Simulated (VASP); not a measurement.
Input of a VASP 6.6.1 run:

Contents of INCAR:

```
SYSTEM = GaSb
PREC     = Accurate       ! precision mode
ENCUT    = 500            ! plane-wave cutoff, eV
EDIFF    = 1E-6           ! SCF threshold, eV
ISMEAR   = -1             ! smearing method
SIGMA    = 0.1            ! smearing width, eV
LREAL    = .False.        ! projectors in reciprocal space
LASPH    = .True.         ! aspherical terms in the spheres
NELM     = 120            ! most SCF steps
ALGO     = Normal         ! electronic algorithm
ISIF     = 2              ! what is computed and relaxed
LWAVE    = .False.        ! write WAVECAR
LCHARG   = .True.         ! write CHGCAR
GGA      = PS             ! functional
LELF     = .True.         ! ELF
LVHAR    = .True.       
NBANDS   = 16             ! bands
GGA_COMPAT= .False.
```

KPOINTS

```
Automatic mesh
0
Gamma
  6 6 6
  0 0 0
```

The input POSCAR:

```
GaSb
1.0
   -1.5559010000      2.6750030000      2.8933130000
    1.5559010000     -2.6750030000      2.8933130000
    1.5559010000      2.6750030000     -2.8933130000
Ga Sb
1 1
Direct
    0.0000000000      0.0000000000      0.0000000000
    0.5000000000      0.5000000000      0.0000000000
```

Potentials or basis: VASP PAW PBE potentials, release 64 (Ga_d, Sb).

Command:

```bash
$ cat potpaw_PBE.64/Ga_d/POTCAR potpaw_PBE.64/Sb/POTCAR > POTCAR
$ mpirun -np 1 vasp_std > vasp.out
```

Question: What does it give for the pressure?

Answer: -3.0 GPa.

Question: What does it give for the band gap on the k mesh?

Answer: Zero (bands 9 and 10 overlap by 4.40 eV).

Stress tensor (GPa, compression positive):
```
-4.81  0.00  0.00
 0.00 -2.92  0.00
 0.00  0.00 -1.15
```

Caveat: the k points lie up to 0.38 Å⁻¹ apart, too coarse for converged energies and pressures of a metal; the PAW data sets were made with another functional, which shifts forces and pressure a little; spin-orbit coupling is left out, which moves the levels of the heavy elements.

Run time: the PBEsol single point behind this (2 atoms in its input) took 36 s of wall time on one MPI rank of AMD EPYC 7R43 (Zen 3). The host was shared with other jobs, which can slow a run.
